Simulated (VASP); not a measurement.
# BAs (zincblende type) (F-43m) in VASP: further runs

Aim: see how the results for BAs (zincblende type) move with the level of theory and the settings. Levels: r2SCAN, r2SCAN+D3(BJ). Tasks: single point.

Everything below comes from runs of VASP 6.6.1. Logs are shortened: lines on timing, memory, paths and dates and some standing lists are left out, and cuts for length are marked.

### Step 1. The cell of the first run

The structure is cubic, space group F-43m (No. 216). Conventional cell: a = 3.919 Å, b = 3.919 Å, c = 3.919 Å, α = 90.00°, β = 90.00°, γ = 90.00°. B (site symmetry -43m) has 4 As at 1.70 Å within 2.3 Å. As (site symmetry -43m) has 4 B at 1.70 Å within 2.3 Å.

### Step 2. Single point, r2SCAN (7.53 Å³/atom)

Input file POSCAR:

```
BAs
1.0
    0.0000000000      1.9596994489      1.9596994489
    1.9596994489      0.0000000000      1.9596994489
    1.9596994489      1.9596994489      0.0000000000
B As
1 1
Direct
    0.0000000000      0.0000000000      0.0000000000
    0.2500000000      0.2500000000      0.2500000000
```

Input file INCAR.step1:

```
  ALGO = Normal
  EDIFF = 1E-5
  ENCUT = 550
  GGA = PE
  GGA_COMPAT = False
  ISMEAR = -1
  LASPH = True
  LCHARG = False
  LREAL = False
  LWAVE = True
  NBANDS = 11
  NELM = 120
  PREC = Accurate
  SIGMA = 0.05
```

Input file INCAR.step2:

```
  ALGO = Normal
  EDIFF = 1E-6
  ENCUT = 550
  GGA_COMPAT = False
  ISIF = 2
  ISMEAR = -1
  ISTART = 1
  LASPH = True
  LCHARG = False
  LMIXTAU = True
  LREAL = False
  LWAVE = False
  METAGGA = R2SCAN
  NBANDS = 11
  NELM = 120
  PREC = Accurate
  SIGMA = 0.05
```

Input file KPOINTS:

```
k-points
0
Gamma
  15 15 15
```

Potentials or basis: VASP PAW PBE potentials, release 64 (B, As).

Run with:

```
$ cat potpaw_PBE.64/B/POTCAR potpaw_PBE.64/As/POTCAR > POTCAR
$ cp INCAR.step1 INCAR
$ mpirun -np 1 vasp_std > vasp.out
$ cp INCAR.step2 INCAR
$ mpirun -np 1 vasp_std > vasp.out
```

OUTCAR:

```text
EDIFF = 1E-6
   ENCUT = 550
   ISIF = 2
   ISMEAR = -1
   ISTART = 1
   LASPH = True
   LREAL = False
   METAGGA = R2SCAN
   NELM = 120
   PREC = Accurate

 ion  position               nearest neighbor table
   1  0.000  0.000  0.000-   2 1.70   2 1.70   2 1.70   2 1.70
   2  0.250  0.250  0.250-   1 1.70   1 1.70   1 1.70   1 1.70

  LATTYP: Found a face centered cubic cell.
 ALAT       =     3.9193988978

  Lattice vectors:

 A1 = (   0.0000000000,   1.9596994489,   1.9596994489)
 A2 = (   1.9596994489,   0.0000000000,   1.9596994489)
 A3 = (   1.9596994489,   1.9596994489,   0.0000000000)

Analysis of symmetry for initial positions (statically):
=====================================================================
 Subroutine PRICEL returns:
 Original cell was already a primitive cell.

 Routine SETGRP: Setting up the symmetry group for a
 face centered cubic supercell.

 Subroutine GETGRP returns: Found 24 space group operations
 (whereof 24 operations were pure point group operations)
 out of a pool of 48 trial point group operations.

The static configuration has the point symmetry T_d .

Analysis of symmetry for dynamics (positions and initial velocities):
=====================================================================
 Subroutine PRICEL returns:
 Original cell was already a primitive cell.

 Routine SETGRP: Setting up the symmetry group for a
 face centered cubic supercell.

 Subroutine GETGRP returns: Found 24 space group operations
 (whereof 24 operations were pure point group operations)
 out of a pool of 48 trial point group operations.

The dynamic configuration has the point symmetry T_d .

 Subroutine INISYM returns: Found 24 space group operations
 (whereof 24 operations are pure point group operations),
 and found     1 'primitive' translations

----------------------------------------------------------------------------------------

                                     Primitive cell

  volume of cell :      15.0521

  direct lattice vectors                    reciprocal lattice vectors
     0.000000000  1.959699449  1.959699449    -0.255141165  0.255141165  0.255141165
     1.959699449  0.000000000  1.959699449     0.255141165 -0.255141165  0.255141165
     1.959699449  1.959699449  0.000000000     0.255141165  0.255141165 -0.255141165

  length of vectors
     2.771433539  2.771433539  2.771433539     0.441917460  0.441917460  0.441917460

  position of ions in fractional coordinates (direct lattice)
     0.000000000  0.000000000  0.000000000
     0.250000000  0.250000000  0.250000000

  ion indices of the primitive-cell ions
   primitive index   ion index
                 1           1
                 2           2

----------------------------------------------------------------------------------------

 KPOINTS: k-points

Automatic generation of k-mesh.
 Grid dimensions read from file:
 generate k-points for:   15   15   15

 Generating k-lattice:

  Cartesian coordinates                     Fractional coordinates (reciprocal lattice)
    -0.017009411  0.017009411  0.017009411     0.066666667  0.000000000  0.000000000
     0.017009411 -0.017009411  0.017009411     0.000000000  0.066666667  0.000000000
     0.017009411  0.017009411 -0.017009411     0.000000000  0.000000000  0.066666667

  Length of vectors
     0.029461164  0.029461164  0.029461164

  Shift w.r.t. Gamma in fractional coordinates (k-lattice)
     0.000000000  0.000000000  0.000000000

 Subroutine IBZKPT returns following result:
 ===========================================

 Found    120 irreducible k-points:

 Following reciprocal coordinates:
            Coordinates               Weight
  0.000000  0.000000  0.000000      1.000000
  0.066667  0.000000  0.000000      8.000000
  0.133333  0.000000  0.000000      8.000000
  0.200000  0.000000  0.000000      8.000000
  0.266667  0.000000  0.000000      8.000000
  0.333333  0.000000  0.000000      8.000000
[... 16 lines left out ...]
  0.133333  0.133333  0.000000      6.000000
  0.200000  0.133333  0.000000     24.000000
 [... further k-points ...]
   k-points           NKPTS =    120   k-points in BZ     NKDIM =    120   number of bands    NBANDS=     11
   number of dos      NEDOS =    301   number of ions     NIONS =      2
   total plane-waves  NPLWV =  13824
   dimension x,y,z NGX =    24 NGY =   24 NGZ =   24
   dimension x,y,z NGXF=    48 NGYF=   48 NGZF=   48
   ions per type =               1   1
   NGX,Y,Z   is equivalent  to a cutoff of  14.40, 14.40, 14.40 a.u.
   NGXF,Y,Z  is equivalent  to a cutoff of  28.79, 28.79, 28.79 a.u.
 SYSTEM =  unknown system
   PREC   = accura    normal or accurate (medium, high low for compatibility)
   ISTART =      1    job   : 0-new  1-cont  2-samecut
   ICHARG =      0    charge: 1-file 2-atom 10-const
   ISPIN  =      1    spin polarized calculation?
   LNONCOLLINEAR =      F non collinear calculations
   LSORBIT =      F    spin-orbit coupling
   LASPH  =      T    aspherical Exc in radial PAW
   ENCUT  =  550.0 eV  40.42 Ry    6.36 a.u.   5.30  5.30  5.30*2*pi/ulx,y,z
   NELM   =    120;   NELMIN=  2; NELMDL=  0     # of ELM steps
   EDIFF  = 0.1E-05   stopping-criterion for ELM
   LREAL  =      F    real-space projection
   EDIFFG = 0.1E-04   stopping-criterion for IOM
   NSW    =      0    number of steps for IOM
   IBRION =     -1    ionic relax: 0-MD 1-quasi-New 2-CG
   NFREE  =      0    steps in history (QN), initial steepest desc. (CG)
   ISIF   =      2    stress and relaxation
   ISYM   =      2    0-nonsym 1-usesym 2-fastsym
   POTIM  = 0.5000    time-step for ionic-motion
   TEBEG  =    0.0;   TEEND  =   0.0 temperature during run
   PSTRESS=    0.0 pullay stress
   NELECT =       8.0000    total number of electrons
   NUPDOWN=      -1.0000    fix difference up-down
   EMIN   =  10.00;   EMAX   =-10.00  energy-range for DOS
   EFERMI =   0.00;   METHOD = LEGACY
   ISMEAR =    -1;   SIGMA  =   0.05  broadening in eV -4-tet -1-fermi 0-gaus
   EFERMI_NEDOS =   21; number of points for ismear=-14 and -15
   IALGO  =     38    algorithm
   IMIX   =      4    mixing-type and parameters
     AMIX     =   0.40;   BMIX     =  1.00
     AMIX_MAG =   1.60;   BMIX_MAG =  1.00
  volume/ion in A,a.u.               =       7.53        50.79
  Fermi-wavevector in a.u.,A,eV,Ry     =   1.326087  2.505941 23.925937  1.758507
  Thomas-Fermi vector in A             =   2.455500
   LORBIT       =      0    0 simple, 1 ext, 2 COOP (PROOUT), +10 PAW based schemes
   METAGGA = R2SCAN    functional components
   LHFCALC =     F    Hartree Fock is set to
   AEXX    =    0.0000 exact exchange contribution
   IVDW    =     0    specifies the selected vdW correction
   LEPSILON=     F    determine dielectric tensor
   LRPA    =     F    only Hartree local field effects (RPA)
 non-spin polarized calculation
  energy-cutoff  :      550.00
  volume of cell :       15.05
 maximum number of plane-waves:       459
 NGX is ok and might be reduce to    24

 number of electron       8.0000000 magnetization

 Free energy of the ion-electron system (eV)
  ---------------------------------------------------
  ext. energy  EPLUGINS =         0.00000000
  ---------------------------------------------------
  free energy    TOTEN  =       -15.71641104 eV

  energy without entropy =      -15.71640641  energy(sigma->0) =      -15.71640872

 E-fermi :  14.7752     XC(G=0): -14.0629

 val. band max:       14.4799385530   @ k =   0.0000   0.0000   0.0000
 cond. band min:      15.1018639206   @ k =   0.4667   0.4667   0.0000
 fundamental gap:      0.6219253676
 Fermi energy:        14.7751678864

 k-point     1 :       0.0000    0.0000    0.0000
  band No.  band energies     occupation
      1      -8.8122      2.00000
      2      14.4799      1.99456
      3      14.4799      1.99456
      4      14.4799      1.99456
      5      19.2713      0.00000
      6      19.2713      0.00000
      7      19.2713      0.00000
      8      26.6432      0.00000
      9      30.8557      0.00000
     10      30.9239      0.00000
     11      30.9239      0.00000

 k-point     2 :       0.0667    0.0000    0.0000
  band No.  band energies     occupation
      1      -8.6893      2.00000
      2      13.4102      2.00000
      3      14.2117      1.99997
      4      14.2117      1.99997
      5      19.6202      0.00000
      6      19.6202      0.00000
      7      19.8375      0.00000
      8      26.6341      0.00000
      9      29.5991      0.00000
     10      29.5992      0.00000
     11      30.9949      0.00000

 k-point     3 :       0.1333    0.0000    0.0000
  band No.  band energies     occupation
      1      -8.3210      2.00000
      2      11.1796      2.00000
      3      13.6073      2.00000
      4      13.6073      2.00000
      5      20.3774      0.00000
      6      20.3774      0.00000
      7      20.6846      0.00000
      8      26.5145      0.00000
      9      28.2989      0.00000
     10      28.2989      0.00000
     11      31.2608      0.00000

 k-point     4 :       0.2000    0.0000    0.0000
  band No.  band energies     occupation
      1      -7.7086      2.00000
      2       8.6468      2.00000
      3      12.9415      2.00000
      4      12.9416      2.00000
      5      20.9891      0.00000
      6      20.9891      0.00000
      7      21.2789      0.00000
      8      26.2023      0.00000
      9      27.8370      0.00000
     10      27.8370      0.00000
     11      31.6914      0.00000

 k-point     5 :       0.2667    0.0000    0.0000
  band No.  band energies     occupation
      1      -6.8555      2.00000
      2       6.1090      2.00000
      3      12.3508      2.00000
      4      12.3509      2.00000
      5      21.0609      0.00000
      6      21.0609      0.00000
      7      21.6544      0.00000
      8      25.7607      0.00000
      9      28.5189      0.00000
     10      28.5189      0.00000
     11      32.3497      0.00000
[... 211 lines left out ...]
 k-point    21 :      -0.1333    0.0667    0.0000
  band No.  band energies     occupation
      1      -8.0349      2.00000
      2      10.3726      2.00000
      3      12.0036      2.00000
      4      13.9414      2.00000
      5      20.0806      0.00000
      6      20.8449      0.00000
      7      21.8002      0.00000
      8      25.8147      0.00000
      9      26.8523      0.00000
     10      29.7507      0.00000
     11      32.1380      0.00000

 k-point    22 :      -0.0667    0.0667    0.0000
  band No.  band energies     occupation
      1      -8.4846      2.00000
      2      12.5814      2.00000
      3      12.8337      2.00000
      4      14.3333      1.99971
      5      19.5709      0.00000
      6      20.1559      0.00000
      7      20.8848      0.00000
      8      26.3630      0.00000
      9      27.9473      0.00000
     10      29.6974      0.00000
     11      31.9915      0.00000

 k-point    23 :       0.1333    0.1333    0.0000
  band No.  band energies     occupation
      1      -8.1572      2.00000
      2      12.0444      2.00000
      3      12.0444      2.00000
      4      13.1084      2.00000
      5      17.9140      0.00000
      6      22.3724      0.00000
      7      22.3724      0.00000
      8      23.7734      0.00000
      9      28.8816      0.00000
     10      31.5239      0.00000
     11      33.6527      0.00000

 k-point    24 :       0.2000    0.1333    0.0000
  band No.  band energies     occupation
      1      -7.7077      2.00000
      2      10.3372      2.00000
      3      11.2901      2.00000
      4      12.6689      2.00000
      5      17.8663      0.00000
      6      22.5083      0.00000
      7      23.3844      0.00000
      8      23.4177      0.00000
      9      29.4109      0.00000
     10      31.0882      0.00000
     11      33.4167      0.00000

 [... further k-points ...]

------------------------ aborting loop because EDIFF is reached ----------------------------------------

  FORCE on cell =-STRESS in cart. coord.  units (eV):
  Direction    XX          YY          ZZ          XY          YZ          ZX
  --------------------------------------------------------------------------------------
  -------------------------------------------------------------------------------------
  Total       26.0149677     26.0149677     26.0149677      0.0000000      0.0000000      0.0000000
  in kB     2769.0797646   2769.0797646   2769.0797646      0.0000000      0.0000000      0.0000000
  external PRESSURE =    2769.0797646 kB  Pullay stress =       0.0000000 kB

 VOLUME and BASIS-vectors are now :
 -----------------------------------------------------------------------------
  energy-cutoff  :      550.00
  volume of cell :       15.05
      direct lattice vectors                 reciprocal lattice vectors
     0.000000000  1.959699449  1.959699449    -0.255141165  0.255141165  0.255141165
     1.959699449  0.000000000  1.959699449     0.255141165 -0.255141165  0.255141165
     1.959699449  1.959699449  0.000000000     0.255141165  0.255141165 -0.255141165

 POSITION                                       TOTAL-FORCE (eV/Angst)
 -----------------------------------------------------------------------------------
      0.00000      0.00000      0.00000        -0.000000     -0.000000     -0.000000
      0.97985      0.97985      0.97985         0.000000      0.000000      0.000000
 -----------------------------------------------------------------------------------
    total drift:                               -0.000000     -0.000000     -0.000000

  FREE ENERGIE OF THE ION-ELECTRON SYSTEM (eV)
  ---------------------------------------------------
  free  energy   TOTEN  =       -15.7164110402 eV

  energy  without entropy=      -15.7164064084  energy(sigma->0) =      -15.71640872
```

It took 80 s on 1 thread of Intel Xeon 8481C, shared host; peak memory 0.16 GiB.

Results:

```
Free energy            : -15.7164 eV
Pressure               : 276.9 GPa
Band gap on the k mesh : 0.62 eV (least direct gap 4.72 eV)
```

Levels at points of the mesh, in eV from the valence-band top:
```
           k point  band 1  band 2  band 3  band 4  band 5  band 6  band 7  band 8
(0.00, 0.00, 0.00)  -23.29    0.00    0.00    0.00    4.79    4.79    4.79   12.16
```

Caveat: the cell stands under pressure; semilocal functionals underestimate gaps, and a narrow one can read as zero; the PAW data sets were made with another functional, which shifts forces and pressure a little; an odd mesh through Γ misses points on the zone boundary, where band edges can lie.

(Part 1 of 2 ends here.)
